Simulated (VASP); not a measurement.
ZnSiCl:

```xyz
6
Lattice="3.7236 0.0000 0.0000 0.0000 3.7236 0.0000 0.0000 0.0000 7.0548" Properties=species:S:1:pos:R:3 pbc="T T T"
Zn    0.0000    1.8618    1.2064
Zn    1.8618    0.0000    5.8484
Si    0.0000    0.0000    0.0000
Si    1.8618    1.8618    0.0000
Cl    0.0000    1.8618    4.5856
Cl    1.8618    0.0000    2.4692
```

- Program: VASP 6.6.1
- Task: relaxation of cell and atoms
- Functional: PBE
- Potentials or basis: VASP PAW PBE potentials, release 64 (Zn, Si, Cl)
- Cutoff: 600 eV
- k mesh: 8 × 8 × 5
- Occupations: fermi-dirac, width 0.1 eV
- Spin: no spin polarisation

At the start: pressure 26.5 GPa; volume 16.30 Å³/atom.

**Question.** Where does the relaxation end?

**Answer.** Over 35 steps the energy falls by 728.4 meV/atom and the volume is 19.93 Å³/atom (+22.2 %); space group P4/nmm (No. 129, to 0.1 Å) before and after.

The path:
```csv
step,energy change (eV),largest force (eV/Å),pressure (GPa),volume (Å³)
1,0.0000,4.7163,26.51,97.82
2,-2.2298,0.2052,-5.68,141.20
3,-2.5217,0.8364,-1.24,126.28
4,-2.6150,0.7942,-1.08,124.09
5,-2.8823,0.6440,-0.38,117.64
6,-3.2163,1.2739,3.92,105.20
7,-3.2606,1.2674,3.89,104.91
8,-3.3790,1.2356,3.83,104.03
9,-3.5290,1.1468,4.60,102.15
10,-3.1035,1.4133,10.64,97.98
11,-3.5315,1.1046,5.06,101.63
12,-3.6413,0.9497,3.58,103.51
13,-3.8458,0.6140,-0.12,109.24
14,-3.7984,0.4339,-4.90,121.14
15,-3.8926,0.5539,-2.57,114.33
16,-3.9674,0.5656,-2.01,113.39
17,-4.0635,0.5645,-0.66,111.25
18,-4.0717,0.5499,0.23,110.21
19,-4.0723,0.5535,0.02,110.44
20,-4.1052,0.5035,0.08,110.24
21,-4.1872,0.3375,0.35,109.63
22,-4.2579,0.3864,1.36,108.43
23,-4.2951,0.3296,-0.58,112.54
24,-4.2964,0.3226,-0.94,113.42
25,-4.3321,0.1694,-0.38,113.84
26,-4.3538,0.0764,0.67,114.43
27,-4.3539,0.0884,0.78,114.48
28,-4.3624,0.1091,-0.15,117.65
29,-4.3624,0.1110,-0.24,117.97
30,-4.3655,0.0900,-0.07,118.29
31,-4.3667,0.0580,0.16,118.72
32,-4.3684,0.0502,0.04,119.28
33,-4.3690,0.0681,-0.09,119.87
34,-4.3702,0.0365,-0.03,119.70
35,-4.3705,0.0096,0.02,119.56
```

Final structure:
```
CELL_PARAMETERS angstrom
3.42898 0.00000 0.00000
0.00000 3.42898 0.00000
0.00000 0.00000 10.16838
ATOMIC_POSITIONS crystal
Zn 0.00000 0.50000 0.21961
Zn 0.50000 0.00000 0.78039
Si 0.00000 0.00000 0.00000
Si 0.50000 0.50000 0.00000
Cl 0.00000 0.50000 0.66398
Cl 0.50000 0.00000 0.33602
```

Caveat: the volume moved by over 15 % at a fixed basis, so the end points are rough; this functional lacks dispersion, which binds layers or chains, so the pressure and a relaxed spacing across them are unreliable.

The PBE cell relaxation behind this (6 atoms in its input) took 35 min (wall time) on one MPI rank of Intel Xeon 6975P-C (Granite Rapids). Command: `mpirun -np 1 vasp_std > vasp.out`. The host was shared, so the time is rough.
